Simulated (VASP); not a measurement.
A run of VASP 6.6.1:

File INCAR:

```
ALGO = Normal
EDIFF = 1E-7
ENCUT = 520
GGA = PE
ISIF = 2
ISMEAR = 0
LASPH = T
LCHARG = F
LREAL = F
LWAVE = F
NBANDS = 18
NELM = 100
PREC = Accurate
SIGMA = 0.1
```

KPOINTS

```
k-points
0
Gamma
  12 12 10
```

File POSCAR:

```
Si4C
1.0
    5.1455086388      0.0000000000      0.0000000000
   -2.5727543194      4.4561411966      0.0000000000
    0.0000000000      0.0000000000      3.5428635534
Si C
4 1
Direct
    0.0000000000      0.0000000000      0.0000000000
    0.5000000000      0.0000000000      0.0000000000
    0.0000000000      0.5000000000      0.0000000000
    0.5000000000      0.5000000000      0.0000000000
    0.0000000000      0.0000000000      0.5000000000
```

Potentials or basis: VASP PAW PBE potentials, release 64 (Si, C).

Run with:

```console
$ cat potpaw_PBE.64/Si/POTCAR potpaw_PBE.64/C/POTCAR > POTCAR
$ mpirun -np 1 vasp_std > vasp.out
```

Hardware: 1 thread of Intel(R) Xeon(R) Platinum 8259CL CPU @ 2.50GHz (Skylake/Cascade Lake), on a shared host.

**Question.** Estimate the wall time of this run.

**Answer.** Run time: 2.7 min on 1 thread of Intel(R) Xeon(R) Platinum 8259CL CPU @ 2.50GHz (Skylake/Cascade Lake), with other jobs on the host, peak memory 0.28 GiB. Counts: scf iterations 15, k points 114.
